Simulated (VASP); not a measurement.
# Ge (Cmmm) in VASP: further runs

Runs on Ge. Level: PBEsol. Tasks: single point.

All numbers are computed with VASP 6.6.1; they aren't measurements. Logs are shortened: lines on timing, memory, paths and dates and some standing lists are left out, and cuts for length are marked.

## (1) The cell of the first run

Symmetry: Cmmm, No. 65, orthorhombic system. The conventional cell has a = 2.765 Å, b = 5.341 Å, c = 2.643 Å, α = 90.00°, β = 90.00°, γ = 90.00°. Ge (site symmetry mmm) has 8 Ge at 2.64 to 3.01 Å within 3.5 Å.

## (2) Single point, PBEsol (strain +0.0600 x Voigt [0, 1, 0, 0, 0, 0])

Contents of INCAR:

```
SYSTEM = Ge
ALGO = Normal
EDIFF = 1E-6
ENCUT = 520
GGA = PS
ISIF = 2
ISMEAR = 0
LASPH = .TRUE.
LCHARG = .TRUE.
LELF = .TRUE.
LREAL = .FALSE.
LVHAR = .TRUE.
LWAVE = .FALSE.
NBANDS = 13
NELM = 100
PREC = Accurate
SIGMA = 0.15
```

Contents of KPOINTS:

```
k-points
0
G
  24 24 22
  0 0 0
```

Contents of POSCAR:

```
Ge
1.0
    1.3826056148     -2.6706713159      0.0000000000
    1.3826056148      2.6706713159      0.0000000000
    0.0000000000      0.0000000000      2.6427277819
Ge
1
Direct
    0.5000000000      0.5000000000      0.0000000000
```

Potentials or basis: VASP PAW PBE potentials, release 64 (Ge_d).

On the command line:

```console
> cat potpaw_PBE.64/Ge_d/POTCAR > POTCAR
> mpirun -np 1 vasp_std > vasp.out
```

OUTCAR:

```text
SYSTEM = Ge
   EDIFF = 1E-6
   ENCUT = 520
   GGA = PS
   ISIF = 2
   ISMEAR = 0
   LASPH = .TRUE.
   LREAL = .FALSE.
   NELM = 100
   PREC = Accurate

 ion  position               nearest neighbor table
   1  0.500  0.500  0.000-

  LATTYP: Found a base centered orthorhombic cell.
 ALAT       =     2.7652112296
 B/A-ratio  =     1.9316219226
 C/A-ratio  =     0.9557055727

  Lattice vectors:

 A1 = (   1.3826056148,  -2.6706713159,   0.0000000000)
 A2 = (   1.3826056148,   2.6706713159,   0.0000000000)
 A3 = (   0.0000000000,   0.0000000000,   2.6427277819)

Analysis of symmetry for initial positions (statically):
=====================================================================
 Subroutine PRICEL returns:
 Original cell was already a primitive cell.

 Routine SETGRP: Setting up the symmetry group for a
 base centered orthorhombic supercell.

 Subroutine GETGRP returns: Found  8 space group operations
 (whereof  8 operations were pure point group operations)
 out of a pool of  8 trial point group operations.

The static configuration has the point symmetry D_2h.

Analysis of symmetry for dynamics (positions and initial velocities):
=====================================================================
 Subroutine PRICEL returns:
 Original cell was already a primitive cell.

 Routine SETGRP: Setting up the symmetry group for a
 base centered orthorhombic supercell.

 Subroutine GETGRP returns: Found  8 space group operations
 (whereof  8 operations were pure point group operations)
 out of a pool of  8 trial point group operations.

The dynamic configuration has the point symmetry D_2h.

 Subroutine INISYM returns: Found  8 space group operations
 (whereof  8 operations are pure point group operations),
 and found     1 'primitive' translations

----------------------------------------------------------------------------------------

                                     Primitive cell

  volume of cell :      19.5165

  direct lattice vectors                    reciprocal lattice vectors
     1.382605615 -2.670671316  0.000000000     0.361636026 -0.187218845  0.000000000
     1.382605615  2.670671316  0.000000000     0.361636026  0.187218845  0.000000000
     0.000000000  0.000000000  2.642727782     0.000000000  0.000000000  0.378396900

  length of vectors
     3.007338286  3.007338286  2.642727782     0.407224154  0.407224154  0.378396900

  position of ions in fractional coordinates (direct lattice)
     0.500000000  0.500000000  0.000000000

  ion indices of the primitive-cell ions
   primitive index   ion index
                 1           1

----------------------------------------------------------------------------------------

 KPOINTS: k-points

Automatic generation of k-mesh.
 Grid dimensions read from file:
 generate k-points for:   24   24   22

 Generating k-lattice:

  Cartesian coordinates                     Fractional coordinates (reciprocal lattice)
     0.015068168 -0.007800785  0.000000000     0.041666667  0.000000000  0.000000000
     0.015068168  0.007800785  0.000000000     0.000000000  0.041666667  0.000000000
     0.000000000  0.000000000  0.017199859     0.000000000  0.000000000  0.045454545

  Length of vectors
     0.016967673  0.016967673  0.017199859

  Shift w.r.t. Gamma in fractional coordinates (k-lattice)
     0.000000000  0.000000000  0.000000000

 Subroutine IBZKPT returns following result:
 ===========================================

 Found   1884 irreducible k-points:

 Following reciprocal coordinates:
            Coordinates               Weight
  0.000000  0.000000  0.000000      1.000000
  0.041667  0.000000  0.000000      4.000000
  0.083333  0.000000  0.000000      4.000000
  0.125000 -0.000000  0.000000      4.000000
  0.166667  0.000000  0.000000      4.000000
  0.208333 -0.000000  0.000000      4.000000
[... 16 lines left out ...]
  0.416667  0.041667  0.000000      4.000000
  0.458333  0.041667  0.000000      4.000000
 [... further k-points ...]
   k-points           NKPTS =   1884   k-points in BZ     NKDIM =   1884   number of bands    NBANDS=     13
   number of dos      NEDOS =    301   number of ions     NIONS =      1
   total plane-waves  NPLWV =  11520
   dimension x,y,z NGX =    24 NGY =   24 NGZ =   20
   dimension x,y,z NGXF=    48 NGYF=   48 NGZF=   40
   ions per type =               1
   NGX,Y,Z   is equivalent  to a cutoff of  13.27, 13.27, 12.58 a.u.
   NGXF,Y,Z  is equivalent  to a cutoff of  26.53, 26.53, 25.16 a.u.
 SYSTEM =  Ge
   PREC   = accura    normal or accurate (medium, high low for compatibility)
   ISTART =      0    job   : 0-new  1-cont  2-samecut
   ICHARG =      2    charge: 1-file 2-atom 10-const
   ISPIN  =      1    spin polarized calculation?
   LNONCOLLINEAR =      F non collinear calculations
   LSORBIT =      F    spin-orbit coupling
   LASPH  =      T    aspherical Exc in radial PAW
   ENCUT  =  520.0 eV  38.22 Ry    6.18 a.u.   5.59  5.59  4.91*2*pi/ulx,y,z
   NELM   =    100;   NELMIN=  2; NELMDL= -5     # of ELM steps
   EDIFF  = 0.1E-05   stopping-criterion for ELM
   LREAL  =      F    real-space projection
   EDIFFG = 0.1E-04   stopping-criterion for IOM
   NSW    =      0    number of steps for IOM
   IBRION =     -1    ionic relax: 0-MD 1-quasi-New 2-CG
   NFREE  =      0    steps in history (QN), initial steepest desc. (CG)
   ISIF   =      2    stress and relaxation
   ISYM   =      2    0-nonsym 1-usesym 2-fastsym
   POTIM  = 0.5000    time-step for ionic-motion
   TEBEG  =    0.0;   TEEND  =   0.0 temperature during run
   PSTRESS=    0.0 pullay stress
   NELECT =      14.0000    total number of electrons
   NUPDOWN=      -1.0000    fix difference up-down
   EMIN   =  10.00;   EMAX   =-10.00  energy-range for DOS
   EFERMI =   0.00;   METHOD = LEGACY
   ISMEAR =     0;   SIGMA  =   0.15  broadening in eV -4-tet -1-fermi 0-gaus
   EFERMI_NEDOS =   21; number of points for ismear=-14 and -15
   IALGO  =     38    algorithm
   IMIX   =      4    mixing-type and parameters
     AMIX     =   0.40;   BMIX     =  1.00
     AMIX_MAG =   1.60;   BMIX_MAG =  1.00
  volume/ion in A,a.u.               =      19.52       131.70
  Fermi-wavevector in a.u.,A,eV,Ry     =   1.465493  2.769380 29.220825  2.147670
  Thomas-Fermi vector in A             =   2.581343
   LORBIT       =      0    0 simple, 1 ext, 2 COOP (PROOUT), +10 PAW based schemes
   GGA     = PS    functional components
   LHFCALC =     F    Hartree Fock is set to
   AEXX    =    0.0000 exact exchange contribution
   IVDW    =     0    specifies the selected vdW correction
   LEPSILON=     F    determine dielectric tensor
   LRPA    =     F    only Hartree local field effects (RPA)
 non-spin polarized calculation
 Gauss-broadening in eV      SIGMA  =   0.15
  energy-cutoff  :      520.00
  volume of cell :       19.52
 maximum number of plane-waves:       538
   NGX = 11   NGY = 11   NGZ =  9

 number of electron      14.0000001 magnetization

 Free energy of the ion-electron system (eV)
  ---------------------------------------------------
  ext. energy  EPLUGINS =         0.00000000
  ---------------------------------------------------
  free energy    TOTEN  =        -4.72535356 eV

  energy without entropy =       -4.72057430  energy(sigma->0) =       -4.72296393

 E-fermi :   6.1191     XC(G=0): -11.2068

 val. band max:        6.1180907208   @ k =   0.5000   0.2083   0.2273
 cond. band min:       6.1212118586   @ k =   0.2500   0.2500   0.1818
 fundamental gap:      0.0031211378
 Fermi energy:         6.1191004371

 k-point     1 :       0.0000    0.0000    0.0000
  band No.  band energies     occupation
      1     -18.5668      2.00000
      2     -18.4954      2.00000
      3     -18.4221      2.00000
      4     -18.3296      2.00000
      5     -18.3028      2.00000
      6      -6.7974      2.00000
      7      12.3681      0.00000
      8      13.5377      0.00000
      9      14.7232      0.00000
     10      16.4919      0.00000
     11      17.9126      0.00000
     12      21.0517      0.00000
     13      21.3965      0.00000

 k-point     2 :       0.0417    0.0000    0.0000
  band No.  band energies     occupation
      1     -18.5655      2.00000
      2     -18.4933      2.00000
      3     -18.4227      2.00000
      4     -18.3298      2.00000
      5     -18.3037      2.00000
      6      -6.7552      2.00000
      7      12.2227      0.00000
      8      13.5789      0.00000
      9      14.2494      0.00000
     10      16.6604      0.00000
     11      18.0669      0.00000
     12      20.1527      0.00000
     13      21.3732      0.00000

 k-point     3 :       0.0833    0.0000    0.0000
  band No.  band energies     occupation
      1     -18.5617      2.00000
      2     -18.4872      2.00000
      3     -18.4241      2.00000
      4     -18.3303      2.00000
      5     -18.3064      2.00000
      6      -6.6285      2.00000
      7      11.8189      0.00000
      8      13.2094      0.00000
      9      13.7020      0.00000
     10      16.9367      0.00000
     11      18.2633      0.00000
     12      19.3086      0.00000
     13      22.1984      0.00000

 k-point     4 :       0.1250   -0.0000    0.0000
  band No.  band energies     occupation
      1     -18.5561      2.00000
      2     -18.4777      2.00000
      3     -18.4259      2.00000
      4     -18.3313      2.00000
      5     -18.3106      2.00000
      6      -6.4174      2.00000
      7      11.1222      0.00000
      8      12.1067      0.00000
      9      13.9054      0.00000
     10      16.8654      0.00000
     11      18.1256      0.00000
     12      19.5580      0.00000
     13      23.3388      0.00000

 k-point     5 :       0.1667    0.0000    0.0000
  band No.  band energies     occupation
      1     -18.5496      2.00000
      2     -18.4663      2.00000
      3     -18.4265      2.00000
      4     -18.3327      2.00000
      5     -18.3159      2.00000
      6      -6.1222      2.00000
      7       9.9719      0.00000
      8      11.3362      0.00000
      9      14.1863      0.00000
     10      16.2517      0.00000
     11      18.3162      0.00000
     12      20.3638      0.00000
     13      24.6488      0.00000

 k-point     6 :       0.2083   -0.0000    0.0000
  band No.  band energies     occupation
      1     -18.5431      2.00000
      2     -18.4571      2.00000
      3     -18.4221      2.00000
      4     -18.3348      2.00000
      5     -18.3216      2.00000
      6      -5.7434      2.00000
      7       8.5908      0.00000
      8      10.7925      0.00000
      9      14.5399      0.00000
     10      15.5437      0.00000
     11      18.6894      0.00000
     12      21.3890      0.00000
     13      26.0370      0.00000

 k-point     7 :       0.2500   -0.0000    0.0000
  band No.  band energies     occupation
      1     -18.5374      2.00000
      2     -18.4535      2.00000
      3     -18.4098      2.00000
      4     -18.3379      2.00000
      5     -18.3268      2.00000
      6      -5.2822      2.00000
      7       7.1781      0.00000
      8      10.3411      0.00000
      9      14.9002      0.00000
     10      14.9591      0.00000
     11      19.1414      0.00000
     12      22.5508      0.00000
     13      27.3796      0.00000
[... 193 lines left out ...]
 k-point    20 :       0.2917    0.0417    0.0000
  band No.  band energies     occupation
      1     -18.5307      2.00000
      2     -18.4546      2.00000
      3     -18.3796      2.00000
      4     -18.3461      2.00000
      5     -18.3327      2.00000
      6      -4.3587      2.00000
      7       4.9993      2.00000
      8       9.8607      0.00000
      9      14.0666      0.00000
     10      15.7581      0.00000
     11      19.9955      0.00000
     12      23.3444      0.00000
     13      26.8899      0.00000

 k-point    21 :       0.3333    0.0417    0.0000
  band No.  band energies     occupation
      1     -18.5290      2.00000
      2     -18.4551      2.00000
      3     -18.3629      2.00000
      4     -18.3517      2.00000
      5     -18.3342      2.00000
      6      -3.7028      2.00000
      7       3.7335      2.00000
      8       9.4747      0.00000
      9      13.7772      0.00000
     10      16.2747      0.00000
     11      20.6394      0.00000
     12      24.5533      0.00000
     13      25.7910      0.00000

 k-point    22 :       0.3750    0.0417    0.0000
  band No.  band energies     occupation
      1     -18.5285      2.00000
      2     -18.4544      2.00000
      3     -18.3561      2.00000
      4     -18.3498      2.00000
      5     -18.3352      2.00000
      6      -2.9964      2.00000
      7       2.5687      2.00000
      8       9.1546      0.00000
      9      13.5907      0.00000
     10      16.7698      0.00000
     11      21.3515      0.00000
     12      24.8598      0.00000
     13      25.1131      0.00000

 k-point    23 :       0.4167    0.0417    0.0000
  band No.  band energies     occupation
      1     -18.5286      2.00000
      2     -18.4532      2.00000
      3     -18.3591      2.00000
      4     -18.3412      2.00000
      5     -18.3360      2.00000
      6      -2.2936      2.00000
      7       1.5642      2.00000
      8       8.9068      0.00000
      9      13.5025      0.00000
     10      17.1762      0.00000
     11      22.1332      0.00000
     12      24.1665      0.00000
     13      24.5546      0.00000

 k-point    24 :       0.4583    0.0417    0.0000
  band No.  band energies     occupation
      1     -18.5288      2.00000
      2     -18.4521      2.00000
      3     -18.3605      2.00000
      4     -18.3376      2.00000
      5     -18.3364      2.00000
      6      -1.7788      2.00000
      7       0.9075      2.00000
      8       8.7358      0.00000
      9      13.5095      0.00000
     10      17.4026      0.00000
     11      22.9794      0.00000
     12      23.6989      0.00000
     13      23.8038      0.00000

 [... further k-points ...]
[... 5 lines left out ...]
  --------------------------------------------------------------------------------------
  -------------------------------------------------------------------------------------
  Total       -0.4265505     -0.7991625     -0.1060186     -0.0000000      0.0000000      0.0000000
  in kB      -35.0170709    -65.6061402     -8.7034465     -0.0000000      0.0000000      0.0000000
  external PRESSURE =     -36.4422192 kB  Pullay stress =       0.0000000 kB

 VOLUME and BASIS-vectors are now :
 -----------------------------------------------------------------------------
  energy-cutoff  :      520.00
  volume of cell :       19.52
      direct lattice vectors                 reciprocal lattice vectors
     1.382605615 -2.670671316  0.000000000     0.361636026 -0.187218845  0.000000000
     1.382605615  2.670671316  0.000000000     0.361636026  0.187218845  0.000000000
     0.000000000  0.000000000  2.642727782     0.000000000  0.000000000  0.378396900

 POSITION                                       TOTAL-FORCE (eV/Angst)
 -----------------------------------------------------------------------------------
      1.38261      0.00000      0.00000        -0.000000     -0.000000      0.000000
 -----------------------------------------------------------------------------------
    total drift:                               -0.000000     -0.000000     -0.000000

  FREE ENERGIE OF THE ION-ELECTRON SYSTEM (eV)
  ---------------------------------------------------
  free  energy   TOTEN  =        -4.7253535553 eV

  energy  without entropy=       -4.7205742983  energy(sigma->0) =       -4.72296393
```

Run time: 3.2 min. Hardware: 1 thread of Intel Xeon Platinum 8259CL at 2.50GHz (Skylake/Cascade Lake), shared host; peak memory 0.51 GiB.

What came out:

* Free energy: -4.7254 eV
* Pressure: -3.6 GPa
* Band gap on the k mesh: zero (bands 7 and 8 overlap by 9.47 eV)

Stress tensor (GPa, compression positive):
```
-3.50  0.00  0.00
 0.00 -6.56  0.00
 0.00  0.00 -0.87
```

Caveat: the cell differs from its parent crystal (strain +0.0600 x Voigt [0, 1, 0, 0, 0, 0]); the stress differs along the axes, from -7 to -1 GPa; the PAW data sets were made with another functional, which shifts forces and pressure a little.

## (3) Single point, PBEsol (strain +0.0300 x Voigt [0, 1, 0, 0, 0, 0])

Contents of INCAR:

```
SYSTEM = Ge
  ALGO = Normal
  EDIFF = 1E-6
  ENCUT = 520
  GGA = PS
  ISIF = 2
  ISMEAR = 0
  LASPH = .TRUE.
  LCHARG = .TRUE.
  LELF = .TRUE.
  LREAL = .FALSE.
  LVHAR = .TRUE.
  LWAVE = .FALSE.
  NBANDS = 13
  NELM = 80
  PREC = Accurate
  SIGMA = 0.15
```

KPOINTS is that of step 2.

Contents of POSCAR:

```
Ge
1.0
    1.3826056148     -2.5950862786      0.0000000000
    1.3826056148      2.5950862786      0.0000000000
    0.0000000000      0.0000000000      2.6427277819
Ge
1
Direct
    0.5000000000      0.5000000000      0.0000000000
```

Potentials or basis: VASP PAW PBE potentials, release 64 (Ge_d).

On the command line:

```console
> cat potpaw_PBE.64/Ge_d/POTCAR > POTCAR
> mpirun -np 1 vasp_std > vasp.out
```

Wall time 3.1 min (1 thread of Intel Xeon Platinum 8488C (Sapphire Rapids), shared host); peak memory 0.5 GiB.

Results (log left out):

```yaml
Free_energy: -4.7433 eV
Pressure: -2.1 GPa
Band_gap_on_the_k_mesh: zero (bands 7 and 8 overlap by 10.38 eV)
```

Stress tensor (GPa, compression positive):
```
-1.34  0.00  0.00
 0.00 -4.23  0.00
 0.00  0.00 -0.62
```

Levels at points of the mesh, in eV from the Fermi level:
| k point | band 5 | band 6 | band 7 | band 8 | band 9 | band 10 |
| --- | --- | --- | --- | --- | --- | --- |
| (0.00, 0.00, 0.00) | -24.44 | -13.16 | 7.02 | 7.20 | 8.76 | 10.50 |
| (0.50, 0.00, 0.00) | -24.47 | -7.95 | -5.51 | 3.31 | 7.35 | 11.21 |
| (0.50, 0.50, 0.00) | -24.45 | -8.93 | -5.75 | 5.32 | 9.25 | 10.45 |
| (0.00, 0.00, 0.50) | -24.47 | -9.05 | -5.92 | 10.13 | 11.87 | 16.07 |
| (0.50, 0.00, 0.50) | -24.36 | -3.41 | -2.21 | -1.76 | 3.57 | 6.45 |
| (0.50, 0.50, 0.50) | -24.38 | -4.52 | -2.49 | -2.38 | 3.14 | 8.47 |

Caveat: the cell differs from its parent crystal (strain +0.0300 x Voigt [0, 1, 0, 0, 0, 0]); the PAW data sets were made with another functional, which shifts forces and pressure a little.

## (4) Single point, PBEsol (strain +0.0450 x Voigt [0, 1, 0, 0, 0, 0])

Contents of INCAR:

```
ALGO     = Normal         # electronic algorithm
EDIFF    = 1E-7           # SCF threshold, eV
ENCUT    = 520            # plane-wave cutoff, eV
GGA      = PS             # functional
ISIF     = 2              # what is computed and relaxed
ISMEAR   = 0              # smearing method
LASPH    = True           # aspherical terms in the spheres
LCHARG   = True           # write CHGCAR
LELF     = True           # ELF
LREAL    = False          # projectors in reciprocal space
LVHAR    = True         
LWAVE    = False          # write WAVECAR
NBANDS   = 13             # bands
NELM     = 100            # most SCF steps
PREC     = Accurate       # precision mode
SIGMA    = 0.15           # smearing width, eV
```

Contents of KPOINTS:

```
k-points
0
Gamma
  24 24 22
```

Contents of POSCAR:

```
Ge
1.0
    1.3826056148     -2.6328787973      0.0000000000
    1.3826056148      2.6328787973      0.0000000000
    0.0000000000      0.0000000000      2.6427277819
Ge
1
Direct
    0.5000000000      0.5000000000      0.0000000000
```

On the command line:

```console
> cat potpaw_PBE.64/Ge_d/POTCAR > POTCAR
> mpirun -np 1 vasp_std > vasp.out
```

It took 3 min on 1 thread of Intel Xeon Platinum 8488C (Sapphire Rapids), shared host; peak memory 0.5 GiB.

Results (log left out):

| Quantity | Value |
| --- | --- |
| Free energy | -4.7353 eV |
| Pressure | -2.9 GPa |
| Band gap on the k mesh | zero (bands 7 and 8 overlap by 9.89 eV) |

Stress tensor (GPa, compression positive):
```
-2.55  0.00  0.00
 0.00 -5.42  0.00
 0.00  0.00 -0.75
```

Levels at points of the mesh, in eV from the Fermi level:
| k point | band 4 | band 5 | band 6 | band 7 | band 8 | band 9 | band 10 | band 11 |
| --- | --- | --- | --- | --- | --- | --- | --- | --- |
| (0.00, 0.00, 0.00) | -24.45 | -24.43 | -13.03 | 6.63 | 7.31 | 8.68 | 10.47 | 12.06 |
| (0.50, 0.00, 0.00) | -24.46 | -24.46 | -7.90 | -5.41 | 3.12 | 7.16 | 11.25 | 17.05 |
| (0.50, 0.50, 0.00) | -24.48 | -24.44 | -9.04 | -5.68 | 5.44 | 9.37 | 10.37 | 16.23 |
| (0.00, 0.00, 0.50) | -24.51 | -24.46 | -8.92 | -5.82 | 9.74 | 11.79 | 15.74 | 15.75 |
| (0.50, 0.00, 0.50) | -24.46 | -24.35 | -3.35 | -2.09 | -1.72 | 3.64 | 6.27 | 11.62 |
| (0.50, 0.50, 0.50) | -24.47 | -24.38 | -4.64 | -2.57 | -2.27 | 3.15 | 8.60 | 14.01 |

Caveat: the cell differs from its parent crystal (strain +0.0450 x Voigt [0, 1, 0, 0, 0, 0]); the PAW data sets were made with another functional, which shifts forces and pressure a little.

[end of part 1 of 2]
